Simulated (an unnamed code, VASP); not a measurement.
One calculation of InGa3P4, two programs

```
In Ga P
1.0
    -2.63769    2.63769    5.25272
     2.63769   -2.63769    5.25272
     2.63769    2.63769   -5.25272
In Ga P
1 3 4
Direct
  0.00000 0.00000 0.00000
  0.75000 0.25000 0.50000
  0.25000 0.75000 0.50000
  0.50000 0.50000 0.00000
  0.50000 0.00000 0.50000
  0.00000 0.50000 0.50000
  0.26187 0.26187 0.00000
  0.73813 0.73813 0.00000
```

Alike in both runs: functional PBE; k mesh 10 × 10 × 10; occupations gaussian, width 0.1 eV; no spin polarisation.

The unnamed code relaxed the structure, and its values are those at the end. VASP's run is a single point on that final structure, the one shown.

```csv
,VASP,unnamed code
version,VASP 6.6.1,unnamed code
potentials or method,"VASP PAW PBE potentials, release 64 (In_d, Ga_d, P)","scalar-relativistic, plane waves, PAW"
plane-wave cutoff (eV),520,420
valence electrons in the cell,72,72
```

```tsv
	VASP	unnamed code	unnamed code less VASP
gap on the k mesh at the Fermi level (eV)	none	none	-
pressure (GPa)	0.1	0.0	-0.05
```

A gap of «none» marks a metal or a gap that the smearing closes. With one functional, cell and mesh, what is left measures potentials, basis and numerics.

Run times:

- unnamed code: 5.6 min of wall time on 1 thread of an Intel Xeon at 2.5 GHz (Skylake/Cascade Lake), started by `dft run input.yaml --threads 1 --pin off --max-ram 2560MiB --backend cpu --events-out ev --progress --plain --runs-dir out`.

Each time is that of a single run on a shared host, so it is rough. The unnamed code's time covers its whole relaxation, of 4 steps. The unnamed code was a development build.
